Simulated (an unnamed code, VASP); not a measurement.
# As: VASP beside the unnamed code

Contents of INCAR:

```
  ALGO = Normal
  EDIFF = 1E-7
  EDIFFG = -0.04
  ENCUT = 600
  GGA = PE
  IBRION = 2
  ISIF = 3
  ISMEAR = 0
  LASPH = True
  LCHARG = False
  LREAL = False
  LWAVE = False
  NELM = 100
  NSW = 90
  PREC = Accurate
  SIGMA = 0.1
```

Contents of KPOINTS:

```
k-points
0
Gamma
  3 3 4
```

Contents of POSCAR:

```
As
1.0
    6.0679224000      0.0000000000      0.0000000000
   -3.0339612000      5.2549749400      0.0000000000
    0.0000000000      0.0000000000      3.8503999000
As
6
Direct
    0.3127746600      0.0000000000      0.5000000000
    0.0000000000      0.3127746600      0.8333333300
    0.6872253400      0.6872253400      0.1666666700
    0.6872253400      0.0000000000      0.5000000000
    0.0000000000      0.6872253400      0.8333333300
    0.3127746600      0.3127746600      0.1666666700
```

Input for the unnamed code:

```yaml
crystal:
  lattice:
    - [6.0679224, 0.0, 0.0]
    - [-3.0339612, 5.25497494, 0.0]
    - [0.0, 0.0, 3.8503999]
  atoms:
    - { symbol: As, position: [0.31277466, 0.0, 0.5] }
    - { symbol: As, position: [0.0, 0.31277466, 0.83333333] }
    - { symbol: As, position: [0.68722534, 0.68722534, 0.16666667] }
    - { symbol: As, position: [0.68722534, 0.0, 0.5] }
    - { symbol: As, position: [0.0, 0.68722534, 0.83333333] }
    - { symbol: As, position: [0.31277466, 0.31277466, 0.16666667] }
basis:
  ecutwfc: 420
kpoints:
  mp_grid: { grid: [3, 3, 4] }
hamiltonian:
  xc: pbe
scf:
  occupations: { method: gaussian, width: 0.1 }
  lower_state_search: "off"
output:
  forces: true
  stress: true
  eigenvalues: true
relax:
  adjacent_minimum: "off"
  f_tol: 0.04
  max_steps: 70
  cell: { stress_tol: 0.4 }
```

Alike in both runs: task relaxation of cell and atoms; functional PBE; k mesh 3 × 3 × 4; occupations gaussian, width 0.1 eV; no spin polarisation.

|  | VASP | unnamed code |
| --- | --- | --- |
| version | VASP 6.6.1 | unnamed code |
| potentials or method | VASP PAW PBE potentials, release 64 (As) | scalar-relativistic, plane waves, PAW |
| plane-wave cutoff (eV) | 600 | 420 |
| valence electrons in the cell | 30 | 90 |

The unnamed code gave:

* gap on the k mesh at the Fermi level, each at its own relaxed structure (eV): none
* relaxed volume (Å³/atom): 26.93
* relaxed length of the cell vector where the two differ most in proportion (Å): 3.803

Problem. What did VASP give for the same quantities?

Solution. gap on the k mesh at the Fermi level, each at its own relaxed structure (eV): none; relaxed volume (Å³/atom): 24.54; relaxed length of the cell vector where the two differ most in proportion (Å): 3.051.

A gap of «none» marks a metal or a gap that the smearing closes. One of these differences is far larger than is usual between the two programs; its cause wasn't traced. VASP's potentials hold 30 valence electrons a cell and the unnamed code's 90, so a difference there can come from the potentials and not from the codes.

The k mesh is coarse, so the values compare programs but aren't converged. Noted on VASP's run: the volume moved by over 15 %.

Cost of the runs:

|  | VASP | unnamed code |
| --- | --- | --- |
| wall time | not given | 109 s |
| run on | 1 core | 1 thread |
| processor | AMD EPYC 7571 | Intel Xeon at 2.5 GHz (Skylake/Cascade Lake) |
| launch command | `mpirun -np 1 vasp_std > vasp.out` | `dft run input.yaml --threads 1 --pin off --max-ram 2560MiB --backend cpu --events-out ev --progress --plain --runs-dir out` |

Each time is that of a single run on a shared host, so it is rough. The unnamed code's time covers its whole relaxation, of 9 steps. The unnamed code was a development build. These times show the scale of the cost.
